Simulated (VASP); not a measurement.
# WSeS (v_r2.b) in VASP: single point with PBEsol+D3(BJ)

Aim: the single point of WSeS (v_r2.b) with PBEsol+D3(BJ).

Everything below comes from runs of VASP 6.6.1. Logs are shortened: lines on timing, memory, paths and dates and some standing lists are left out, and cuts for length are marked.

## Step 1: The cell of the first run

The cell holds a slab with vacuum, 3 atoms: a = 3.228 Å, b = 3.228 Å, c = 24.520 Å, α = 90.00°, β = 90.00°, γ = 120.00°.

## Step 2: Single point, PBEsol+D3(BJ)

INCAR reads:

```
ALGO = Normal ; DIPOL = 0.5 0.5 0.629
EDIFF = 1E-6 ; ENCUT = 400
GGA = PS ; GGA_COMPAT = F
IDIPOL = 3 ; ISIF = 2
ISMEAR = 0 ; IVDW = 12
LASPH = T ; LCHARG = F
LDIPOL = T ; LREAL = F
LWAVE = F ; NBANDS = 20
NELM = 120 ; NELMDL = -8
PREC = Accurate ; SIGMA = 0.04
```

KPOINTS reads:

```
k-points
0
Gamma
  12 12 1
```

POSCAR reads:

```
WSeS
1.0
    3.2277828047      0.0000000000      0.0000000000
   -1.6138914023      2.7953419068      0.0000000000
    0.0000000000      0.0000000000     24.5200000000
S W Se
1 1 1
Direct
    0.6666666667      0.3333333333      0.5646505384
    0.3333333333      0.6666666667      0.6264610764
    0.6666666667      0.3333333333      0.6956529214
```

Potentials or basis: VASP PAW PBE potentials, release 64 (S, W_sv, Se).

Started as:

```bash
> cat potpaw_PBE.64/S/POTCAR potpaw_PBE.64/W_sv/POTCAR potpaw_PBE.64/Se/POTCAR > POTCAR
> mpirun -np 1 vasp_std > vasp.out
```

OUTCAR:

```text
EDIFF = 1E-6
   ENCUT = 400
   GGA = PS
   ISIF = 2
   ISMEAR = 0
   IVDW = 12
   LASPH = T
   LREAL = F
   NELM = 120
   NELMDL = -8
   PREC = Accurate
 IVDW          = 12

 ion  position               nearest neighbor table
   1  0.667  0.333  0.565-   2 2.40   2 2.40   2 2.40
   2  0.333  0.667  0.626-   1 2.40   1 2.40   1 2.40   3 2.52   3 2.52   3 2.52
   3  0.667  0.333  0.696-   2 2.52   2 2.52   2 2.52

  LATTYP: Found a hexagonal cell.
 ALAT       =     3.2277828047
 C/A-ratio  =     7.5965458284

  Lattice vectors:

 A1 = (   3.2277828047,   0.0000000000,   0.0000000000)
 A2 = (  -1.6138914023,   2.7953419068,   0.0000000000)
 A3 = (   0.0000000000,   0.0000000000,  24.5200000000)

Analysis of symmetry for initial positions (statically):
=====================================================================
 Subroutine PRICEL returns:
 Original cell was already a primitive cell.

 Routine SETGRP: Setting up the symmetry group for a
 hexagonal supercell.

 Subroutine GETGRP returns: Found  6 space group operations
 (whereof  6 operations were pure point group operations)
 out of a pool of 24 trial point group operations.

The static configuration has the point symmetry C_3v.

Analysis of symmetry for dynamics (positions and initial velocities):
=====================================================================
 Subroutine PRICEL returns:
 Original cell was already a primitive cell.

 Routine SETGRP: Setting up the symmetry group for a
 hexagonal supercell.

 Subroutine GETGRP returns: Found  6 space group operations
 (whereof  6 operations were pure point group operations)
 out of a pool of 24 trial point group operations.

The dynamic configuration has the point symmetry C_3v.

 Subroutine INISYM returns: Found  6 space group operations
 (whereof  6 operations are pure point group operations),
 and found     1 'primitive' translations

----------------------------------------------------------------------------------------

                                     Primitive cell

  volume of cell :     221.2380

  direct lattice vectors                    reciprocal lattice vectors
     3.227782805  0.000000000  0.000000000     0.309810189  0.178868996  0.000000000
    -1.613891402  2.795341907  0.000000000     0.000000000  0.357737992  0.000000000
     0.000000000  0.000000000 24.520000000     0.000000000  0.000000000  0.040783034

  length of vectors
     3.227782805  3.227782805 24.520000000     0.357737992  0.357737992  0.040783034

  position of ions in fractional coordinates (direct lattice)
     0.666666667  0.333333333  0.564650538
     0.333333333  0.666666667  0.626461076
     0.666666667  0.333333333  0.695652921

  ion indices of the primitive-cell ions
   primitive index   ion index
                 1           1
                 2           2
                 3           3

----------------------------------------------------------------------------------------

 KPOINTS: k-points

Automatic generation of k-mesh.
 Grid dimensions read from file:
 generate k-points for:   12   12    1

 Generating k-lattice:

  Cartesian coordinates                     Fractional coordinates (reciprocal lattice)
     0.025817516  0.014905750  0.000000000     0.083333333 -0.000000000  0.000000000
     0.000000000  0.029811499  0.000000000     0.000000000  0.083333333  0.000000000
     0.000000000  0.000000000  0.040783034     0.000000000  0.000000000  1.000000000

  Length of vectors
     0.029811499  0.029811499  0.040783034

  Shift w.r.t. Gamma in fractional coordinates (k-lattice)
     0.000000000  0.000000000  0.000000000

 Subroutine IBZKPT returns following result:
 ===========================================

 Found     19 irreducible k-points:

 Following reciprocal coordinates:
            Coordinates               Weight
  0.000000  0.000000  0.000000      1.000000
  0.083333  0.000000  0.000000      6.000000
  0.166667  0.000000  0.000000      6.000000
  0.250000 -0.000000  0.000000      6.000000
  0.333333 -0.000000  0.000000      6.000000
  0.416667  0.000000  0.000000      6.000000
[... 11 lines left out ...]
  0.333333  0.250000  0.000000     12.000000
  0.333333  0.333333  0.000000      2.000000
   k-points           NKPTS =     19   k-points in BZ     NKDIM =     19   number of bands    NBANDS=     20
   number of dos      NEDOS =    301   number of ions     NIONS =      3
   total plane-waves  NPLWV =  92160
   dimension x,y,z NGX =    24 NGY =   24 NGZ =  160
   dimension x,y,z NGXF=    48 NGYF=   48 NGZF=  320
   ions per type =               1   1   1
   NGX,Y,Z   is equivalent  to a cutoff of  12.36, 12.36, 10.85 a.u.
   NGXF,Y,Z  is equivalent  to a cutoff of  24.72, 24.72, 21.70 a.u.
 SYSTEM =  unknown system
   PREC   = accura    normal or accurate (medium, high low for compatibility)
   ISTART =      0    job   : 0-new  1-cont  2-samecut
   ICHARG =      2    charge: 1-file 2-atom 10-const
   ISPIN  =      1    spin polarized calculation?
   LNONCOLLINEAR =      F non collinear calculations
   LSORBIT =      F    spin-orbit coupling
   LASPH  =      T    aspherical Exc in radial PAW
   ENCUT  =  400.0 eV  29.40 Ry    5.42 a.u.   5.26  5.26 39.99*2*pi/ulx,y,z
   NELM   =    120;   NELMIN=  2; NELMDL= -8     # of ELM steps
   EDIFF  = 0.1E-05   stopping-criterion for ELM
   LREAL  =      F    real-space projection
   EDIFFG = 0.1E-04   stopping-criterion for IOM
   NSW    =      0    number of steps for IOM
   IBRION =     -1    ionic relax: 0-MD 1-quasi-New 2-CG
   NFREE  =      0    steps in history (QN), initial steepest desc. (CG)
   ISIF   =      2    stress and relaxation
   ISYM   =      2    0-nonsym 1-usesym 2-fastsym
   POTIM  = 0.5000    time-step for ionic-motion
   TEBEG  =    0.0;   TEEND  =   0.0 temperature during run
   PSTRESS=    0.0 pullay stress
   NELECT =      26.0000    total number of electrons
   NUPDOWN=      -1.0000    fix difference up-down
   EMIN   =  10.00;   EMAX   =-10.00  energy-range for DOS
   EFERMI =   0.00;   METHOD = LEGACY
   ISMEAR =     0;   SIGMA  =   0.04  broadening in eV -4-tet -1-fermi 0-gaus
   EFERMI_NEDOS =   21; number of points for ismear=-14 and -15
   IALGO  =     38    algorithm
   IMIX   =      4    mixing-type and parameters
     AMIX     =   0.40;   BMIX     =  1.00
     AMIX_MAG =   1.60;   BMIX_MAG =  1.00
  volume/ion in A,a.u.               =      73.75       497.66
  Fermi-wavevector in a.u.,A,eV,Ry     =   0.801886  1.515345  8.748837  0.643021
  Thomas-Fermi vector in A             =   1.909459
   LORBIT       =      0    0 simple, 1 ext, 2 COOP (PROOUT), +10 PAW based schemes
   GGA     = PS    functional components
   LHFCALC =     F    Hartree Fock is set to
   AEXX    =    0.0000 exact exchange contribution
   IVDW    =    12    specifies the selected vdW correction
   LEPSILON=     F    determine dielectric tensor
   LRPA    =     F    only Hartree local field effects (RPA)
 non-spin polarized calculation
 Gauss-broadening in eV      SIGMA  =   0.04
  energy-cutoff  :      400.00
  volume of cell :      221.24
 maximum number of plane-waves:      4042
 NGX is ok and might be reduce to    24
   NGX = 11   NGY = 11   NGZ = 79

 dipolmoment           0.000000      0.000000      0.000018 electrons x Angstroem

 number of electron      26.0000004 magnetization

 dipolmoment           0.000000      0.000000     -0.033742 electrons x Angstroem

 Free energy of the ion-electron system (eV)
  ---------------------------------------------------
  ext. energy  EPLUGINS =         0.00000000
  ---------------------------------------------------
  free energy    TOTEN  =       -24.20836747 eV

  energy without entropy =      -24.20836747  energy(sigma->0) =      -24.20836747

 E-fermi :  -2.1531     XC(G=0):  -3.2313

 val. band max:       -2.4744893019   @ k =   0.3333   0.3333   0.0000
 cond. band min:      -0.7463631482   @ k =   0.3333   0.3333   0.0000
 fundamental gap:      1.7281261537
 Fermi energy:        -2.1531305826

 k-point     1 :       0.0000    0.0000    0.0000
  band No.  band energies     occupation
      1     -76.3748      2.00000
      2     -40.6354      2.00000
      3     -40.4847      2.00000
      4     -40.4847      2.00000
      5     -17.3421      2.00000
      6     -15.7500      2.00000
[... 12 lines left out ...]
     19       2.7684      0.00000
     20       3.0305      0.00000

 k-point     2 :       0.0833    0.0000    0.0000
  band No.  band energies     occupation
      1     -76.3738      2.00000
      2     -40.6317      2.00000
      3     -40.5046      2.00000
      4     -40.4893      2.00000
      5     -17.2302      2.00000
      6     -15.7014      2.00000
[... 12 lines left out ...]
     19       3.0642      0.00000
     20       3.1685      0.00000

 k-point     3 :       0.1667    0.0000    0.0000
  band No.  band energies     occupation
      1     -76.3713      2.00000
      2     -40.6217      2.00000
      3     -40.5586      2.00000
      4     -40.5019      2.00000
      5     -16.9101      2.00000
      6     -15.5633      2.00000
[... 12 lines left out ...]
     19       3.5427      0.00000
     20       3.5875      0.00000

 k-point     4 :       0.2500   -0.0000    0.0000
  band No.  band energies     occupation
      1     -76.3678      2.00000
      2     -40.6316      2.00000
      3     -40.6078      2.00000
      4     -40.5191      2.00000
      5     -16.4298      2.00000
      6     -15.3602      2.00000
[... 314 lines left out ...]
 k-point    18 :       0.3333    0.2500    0.0000
  band No.  band energies     occupation
      1     -76.3597      2.00000
      2     -40.7249      2.00000
      3     -40.6373      2.00000
      4     -40.5751      2.00000
      5     -14.9908      2.00000
      6     -14.7538      2.00000
[... 12 lines left out ...]
     19       5.0415      0.00000
     20       6.4139      0.00000

 k-point    19 :       0.3333    0.3333    0.0000
  band No.  band energies     occupation
      1     -76.3592      2.00000
      2     -40.7025      2.00000
      3     -40.6718      2.00000
      4     -40.5733      2.00000
      5     -14.8972      2.00000
      6     -14.7071      2.00000
[... 12 lines left out ...]
     19       4.3707      0.00000
     20       6.7169      0.00000

------------------------ aborting loop because EDIFF is reached ----------------------------------------

 vacuum level on the upper side and lower side of the slab       (xc-potential included)        -0.339         0.322

 Edisp (eV)   -0.79583

 E8    (eV) :    -0.5463

  FORCE on cell =-STRESS in cart. coord.  units (eV):
  Direction    XX          YY          ZZ          XY          YZ          ZX
  --------------------------------------------------------------------------------------
  -------------------------------------------------------------------------------------
  Total      -1.19487    -1.19487     0.28911    -0.00000    -0.00000     0.00000
  in kB      -8.65312    -8.65312     2.09368    -0.00000    -0.00000     0.00000
  external pressure =       -5.07 kB  Pullay stress =        0.00 kB

 VOLUME and BASIS-vectors are now :
 -----------------------------------------------------------------------------
  energy-cutoff  :      400.00
  volume of cell :      221.24
      direct lattice vectors                 reciprocal lattice vectors
     3.227782805  0.000000000  0.000000000     0.309810189  0.178868996  0.000000000
    -1.613891402  2.795341907  0.000000000     0.000000000  0.357737992  0.000000000
     0.000000000  0.000000000 24.520000000     0.000000000  0.000000000  0.040783034

 POSITION                                       TOTAL-FORCE (eV/Angst)
 -----------------------------------------------------------------------------------
      1.61389      0.93178     13.84523        -0.000000     -0.000000     -0.152497
     -0.00000      1.86356     15.36083         0.000000      0.000000      0.101029
      1.61389      0.93178     17.05741         0.000000     -0.000000      0.051469
 -----------------------------------------------------------------------------------
    total drift:                                0.000000     -0.000000      0.000193

  FREE ENERGIE OF THE ION-ELECTRON SYSTEM (eV)
  ---------------------------------------------------
  free  energy   TOTEN  =       -25.0042014347 eV

  energy  without entropy=      -25.0042014347  energy(sigma->0) =      -25.00420143

 vacuum level on the upper side and lower side of the slab         2.648         3.340
```

Wall time 3.7 min (1 thread of Intel Xeon 8259CL, shared host); peak memory 0.31 GiB.

What came out:

- Free energy: -25.0042 eV
- Largest force: 0.152 eV/Å
- Band gap on the k mesh: 1.73 eV, direct
- Dispersion energy per atom: -0.265 eV

Forces in eV/Å, atoms in the order of the input:
```
S    0.000  0.000 -0.152
W    0.000  0.000  0.101
Se   0.000  0.000  0.051
```

Caveat: the PAW data sets were made with another functional, which shifts forces and pressure a little; spin-orbit coupling is left out, which moves the levels of the heavy elements.
